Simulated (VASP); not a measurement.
Here is a VASP 6.6.1 calculation.

Contents of INCAR:

```
  PREC = Accurate
  ENCUT = 400
  EDIFF = 1E-6
  ISMEAR = -1
  SIGMA = 0.02
  LREAL = F
  LASPH = T
  NELM = 120
  ALGO = Normal
  ISIF = 2
  LWAVE = F
  LCHARG = T
  GGA = PS
  LELF = T
  LVHAR = T
  NBANDS = 48
  NELECT = 72.0
  GGA_COMPAT = F
```

The input KPOINTS:

```
Automatic mesh
0
Gamma
  1 1 1
```

File POSCAR:

```
Ba4H5I4
1.0
   -4.7758090000     -4.7758090000      0.0000000000
    4.7758090000     -4.7758090000      0.0000000000
    0.0000000000      0.0000000000      7.8002270000
Ba H I
4 5 4
Direct
    0.2544490368      0.7640171540      0.8479625016
    0.1773730901      0.2392893016      0.1734180300
    0.7172920860      0.2857212255      0.8406037414
    0.7295622585      0.7190718892      0.1531750294
   -0.0387159537      0.4943874430     -0.0101791909
    0.4637643591      0.5120074944     -0.0119868306
    0.4786518891      0.0016855783      0.0231018918
   -0.0432910948     -0.0063758831     -0.0007435681
    0.7125075563      1.0329140047      0.5518300942
    0.2851977539      0.2189053205      0.6405967416
    0.2705196125      0.7686132339      0.3070038859
    0.7140884403      0.7466274300      0.6319431473
    0.7496321566      0.2121944156      0.3579254809
```

Potentials or basis: VASP PAW PBE potentials, release 64 (Ba_sv, H, I).

Run with:

```console
$ cat potpaw_PBE.64/Ba_sv/POTCAR potpaw_PBE.64/H/POTCAR potpaw_PBE.64/I/POTCAR > POTCAR
$ mpirun -np 1 vasp_gam > vasp.out
```

Question: Estimate the largest force.

Answer: 1.267 eV/Å.

Forces on the atoms (eV/Å):
```
Ba   0.528  0.530 -0.305
Ba  -0.528 -0.975 -0.613
Ba  -0.699  0.843 -0.153
Ba   0.461 -0.625  0.048
H   -0.159 -0.304  0.110
H   -0.362  0.048  0.236
H    0.018 -0.279 -0.119
H    0.075  0.001 -0.083
H   -0.440  0.312 -0.525
I    0.379  0.133  0.067
I    0.012  0.484  0.770
I    0.414 -0.652  0.079
I    0.301  0.486  0.488
```

Caveat: the k points lie up to 0.93 Å⁻¹ apart; the cell carries a net charge on a neutralising background, which shifts energy and pressure; the PAW data sets were made with another functional, which shifts forces and pressure a little.

Time and hardware: the PBEsol single point behind this (13 atoms in its input) took 30 s of wall time on one MPI rank of Intel Xeon Platinum 8375C (Ice Lake). The host was shared, so the time is rough.
